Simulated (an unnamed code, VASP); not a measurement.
**One calculation of Ge4Pd, two programs**

```xyz
5
Lattice="3.5345 -3.7114 0.0000 3.5345 3.7114 0.0000 0.0000 0.0000 3.1739" Properties=species:S:1:pos:R:3 pbc="T T T"
Ge    3.5345   -2.3055    1.5869
Ge    3.5345    2.3055    1.5869
Ge    2.0161    0.0000    0.0000
Ge    5.0529    0.0000    0.0000
Pd    0.0000    0.0000    0.0000
```

Change from the starting cell: species swapped into the OsCl4 type (Cmmm, No. 65).

Alike in both runs: task relaxation of cell and atoms; functional PBE; k mesh 4 × 4 × 6; occupations gaussian, width 0.1 eV; no spin polarisation.

```csv
,VASP,unnamed code
version,VASP 6.6.1,unnamed code
potentials or method,"VASP PAW PBE potentials, release 64 (Ge_d, Pd), cutoff 600 eV","scalar-relativistic, plane waves, PAW"
valence electrons in the cell,66,74
```

```tsv
	VASP	unnamed code	unnamed code less VASP
gap on the k mesh at the Fermi level, each at its own relaxed structure (eV)	none	none	-
relaxed volume (Å³/atom)	19.21	19.20	-0.003
relaxed cell length with the largest relative difference (Å)	3.127	3.129	+0.0028
```

A gap of «none» marks a metal or a gap that the smearing closes. VASP's potentials hold 66 valence electrons a cell and the unnamed code's 74, so a difference there can come from the potentials and not from the codes.

Noted on VASP's run: the volume moved by over 15 %.

Run times:

|  | VASP | unnamed code |
| --- | --- | --- |
| wall time | not given | 105 s |
| run on | 1 core | 1 thread |
| processor | Intel Xeon 6975P-C (Granite Rapids) | Intel Xeon at 2.7 GHz |
| launch command | `mpirun -np 1 vasp_std > vasp.out` | `dft run input.yaml --threads 1 --pin off --max-ram 2560MiB --backend cpu --events-out ev --progress --plain --runs-dir out` |

Each time is that of a single run on a shared host, so it is rough. The unnamed code's time covers its whole relaxation, of 12 steps. The unnamed code was a development build. These times show the scale of the cost.
